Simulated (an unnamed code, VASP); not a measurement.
**Zn in VASP and in the unnamed code**

File INCAR:

```
SYSTEM = Zn
PREC = Accurate
ENCUT = 520
EDIFF = 1E-7
ISMEAR = 0
SIGMA = 0.15
LREAL = .FALSE.
LASPH = .TRUE.
NELM = 100
ALGO = Fast
ISIF = 2
LWAVE = .FALSE.
LCHARG = .FALSE.
GGA = PE
NBANDS = 19
```

Contents of KPOINTS:

```
regular mesh
0
G
  24 24 10
  0 0 0
```

POSCAR

```
Zn
1.0
    2.8779818974      0.0000000000      0.0000000000
   -1.4389909487      2.4924054348      0.0000000000
    0.0000000000      0.0000000000      4.5509640000
Zn
2
Direct
    0.3333333333      0.6666666667      0.2500000000
    0.6666666667      0.3333333333      0.7500000000
```

Input for the unnamed code:

```yaml
crystal:
  lattice:
    - [2.8779818974, 0.0, 0.0]
    - [-1.4389909487, 2.4924054348, 0.0]
    - [0.0, 0.0, 4.550964]
  atoms:
    - { symbol: Zn, position: [0.3333333333, 0.6666666667, 0.25] }
    - { symbol: Zn, position: [0.6666666667, 0.3333333333, 0.75] }
basis:
  ecutwfc: 420
kpoints:
  mp_grid: { grid: [24, 24, 10] }
hamiltonian:
  xc: pbe
scf:
  occupations: { method: gaussian, width: 0.15 }
output:
  forces: true
  stress: true
  eigenvalues: true
  write_density: true
  write_potential: true
  elf: true
  volumetric_format: npy
```

Change from the starting cell: strain +0.080 along x and y, -0.080 along z, atoms carried along.

Alike in both runs: task single point; functional PBE; k mesh 24 × 24 × 10; occupations gaussian, width 0.15 eV; no spin polarisation.

|  | VASP | unnamed code |
| --- | --- | --- |
| version | VASP 6.6.1 | unnamed code |
| potentials or method | VASP PAW PBE potentials, release 64 (Zn) | scalar-relativistic, plane waves, PAW |
| plane-wave cutoff (eV) | 520 | 420 |
| valence electrons in the cell | 24 | 24 |

The unnamed code gave:

- gap on the k mesh at the Fermi level (eV): none
- pressure (GPa): -4.9
- traceless stress, the component that is largest in VASP (GPa): 0.31

Q: Estimate VASP's values.

A: gap on the k mesh at the Fermi level (eV): none; pressure (GPa): -4.5; traceless stress, the component that is largest in VASP (GPa): 0.33.

A gap of «none» marks a metal or a gap that the smearing closes. With one functional, cell and mesh, what is left measures potentials, basis and numerics.

How long it took:

|  | VASP | unnamed code |
| --- | --- | --- |
| wall time | not given | 11 s |
| run on | 1 core | 1 thread |
| processor | AMD EPYC 9R45 (Zen 5) | Arm Neoverse V2 |
| launch command | `mpirun -np 1 vasp_std > vasp.out` | `dft run input.yaml --threads 1 --pin off --max-ram 2560MiB --backend cpu --events-out ev --progress --plain --runs-dir out` |

Each run was timed once on a host shared with other jobs, which can slow it. A run may also have computed things that aren't shown. The unnamed code was a development build. These times show the scale of the cost.
